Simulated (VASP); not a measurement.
Set up this calculation in VASP 6.6.1, as the native input.

```
Task                   : single point
Functional             : PBE
Potentials or basis    : VASP PAW PBE potentials, release 64 (Ru_pv, Si)
Cutoff                 : 500 eV
k mesh                 : 9 × 9 × 9
Occupations            : fermi-dirac, width 0.05 eV
Spin                   : no spin polarisation
Dipole correction      : no
Further INCAR settings : ALGO = Normal; EDIFF = 1e-06; NBANDS = 16
```

The structure of SiRu lies in POSCAR:

```
SiRu
1.0
    2.9368455027      0.0000000000      0.0000000000
    0.0000000000      2.9368455027      0.0000000000
    0.0000000000      0.0000000000      2.9368455027
Ru Si
1 1
Direct
    0.0000000000      0.0000000000      0.0000000000
    0.5000000000      0.5000000000      0.5000000000
```

These files were run (other wordings do the same):

INCAR

```
SYSTEM = SiRu
PREC = Accurate
ENCUT = 500
EDIFF = 1E-6
ISMEAR = -1
SIGMA = 0.05
LREAL = .FALSE.
LASPH = .TRUE.
NELM = 120
ALGO = Normal
ISIF = 2
LWAVE = .FALSE.
LCHARG = .FALSE.
GGA = PE
NBANDS = 16
GGA_COMPAT = .FALSE.
```

KPOINTS

```
regular mesh
0
G
  9 9 9
  0 0 0
```

Potentials or basis: VASP PAW PBE potentials, release 64 (Ru_pv, Si).

The run is started by

```bash
$ cat potpaw_PBE.64/Ru_pv/POTCAR potpaw_PBE.64/Si/POTCAR > POTCAR
$ mpirun -np 1 vasp_std > vasp.out
```

It gave:

```json
{
  "Pressure": "0.0 GPa",
  "Band gap on the k mesh": "zero (band 9 reaches 13.29 eV, above the bottom of band 10 at 12.99 eV)"
}
```

It took 22 s on 1 thread of Intel Xeon 8259CL, with other jobs on the host, peak memory 0.14 GiB.
